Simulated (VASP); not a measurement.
A run of VASP 6.6.1 is set up as follows.

INCAR

```
ALGO = Normal ; DIPOL = 0.5 0.5 0.388
EDIFF = 1E-6 ; ENCUT = 400
GGA = PE ; GGA_COMPAT = False
IDIPOL = 3 ; ISIF = 2
ISMEAR = 0 ; IVDW = 12
LASPH = True ; LCHARG = False
LDIPOL = True ; LREAL = False
LWAVE = False ; NBANDS = 32
NELM = 120 ; NELMDL = -8
PREC = Accurate ; SIGMA = 0.05
```

Contents of KPOINTS:

```
k-points
0
Gamma
  9 9 1
```

POSCAR

```
HfZrTe2Se2
1.0
    3.8100756195      0.0000000000      0.0000000000
   -1.9050378098      3.2996222768      0.0000000000
    0.0000000000      0.0000000000     24.3967318017
Zr Se Hf Te
1 2 1 2
Direct
    0.0000000000      0.0000000000      0.2497794815
    0.3333333333      0.6666666667      0.3151080276
    0.6666666667      0.3333333333      0.1844509353
    0.8333333333      2.0000000000      0.5272086862
    0.5000000000      1.3333333333      0.6032255435
    0.5000000000      1.3333333333      0.4511918288
```

Potentials or basis: VASP PAW PBE potentials, release 64 (Zr_sv, Se, Hf_pv, Te).

Command:

```console
$ cat potpaw_PBE.64/Zr_sv/POTCAR potpaw_PBE.64/Se/POTCAR potpaw_PBE.64/Hf_pv/POTCAR potpaw_PBE.64/Te/POTCAR > POTCAR
$ mpirun -np 1 vasp_std > vasp.out
```

Predict the largest force.

0.235 eV/Å.

What does it give for the band gap on the k mesh?

0.11 eV (least direct gap 0.53 eV).

Predict the dispersion energy per atom.

-0.343 eV.

Forces in eV/Å, atoms in the order of the input:
```
Zr  -0.007 -0.003  0.021
Se  -0.030  0.013 -0.158
Se  -0.009  0.007  0.235
Hf   0.012 -0.004 -0.088
Te  -0.009  0.003  0.177
Te   0.044 -0.016 -0.187
```

Caveat: the cell differs from its parent crystal (layers slid over each other); spin-orbit coupling is left out, which moves the levels of the heavy elements.

Cost: the PBE+D3(BJ) single point behind this (6 atoms in its input) took 15 min on one MPI rank of AMD EPYC 7R13. The host was shared with other jobs, which can slow a run.
